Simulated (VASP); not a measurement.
Ge, 3 atoms in the cell. The structure is hexagonal, space group P6/mmm (No. 191). The conventional cell has a = 4.704 Å, b = 4.704 Å, c = 2.670 Å, α = 90.00°, β = 90.00°, γ = 120.00°. Ge (site symmetry 6/mmm) has 14 Ge at 2.67 to 3.03 Å within 3.5 Å. Ge (site symmetry -6m2) has 11 Ge at 2.67 to 3.03 Å within 3.5 Å. This isn't the form of Ge at room conditions, which is diamond.

* Program: VASP 6.6.1
* Task: single point
* Functional: PBE
* Potentials or basis: VASP PAW PBE potentials, release 64 (Ge_d)
* Cutoff: 520 eV
* k mesh: 10 × 10 × 15
* Occupations: fermi-dirac, width 0.1 eV
* Spin: no spin polarisation
* Dipole correction: no
* Further INCAR settings: ALGO = Normal; EDIFF = 1e-07; NBANDS = 28

Potentials or basis: VASP PAW PBE potentials, release 64 (Ge_d).

Launch:

```console
$ cat potpaw_PBE.64/Ge_d/POTCAR > POTCAR
$ mpirun -np 1 vasp_std > vasp.out
```

Hardware: 1 thread of Oxide Virtual Turin-like Processor (shared host).

Question: How long does it take, and how much memory?

Answer: It took 4.8 min on 1 thread of Oxide Virtual Turin-like Processor (shared host), peak memory 0.21 GiB. Counts: scf iterations 13, k points 112.
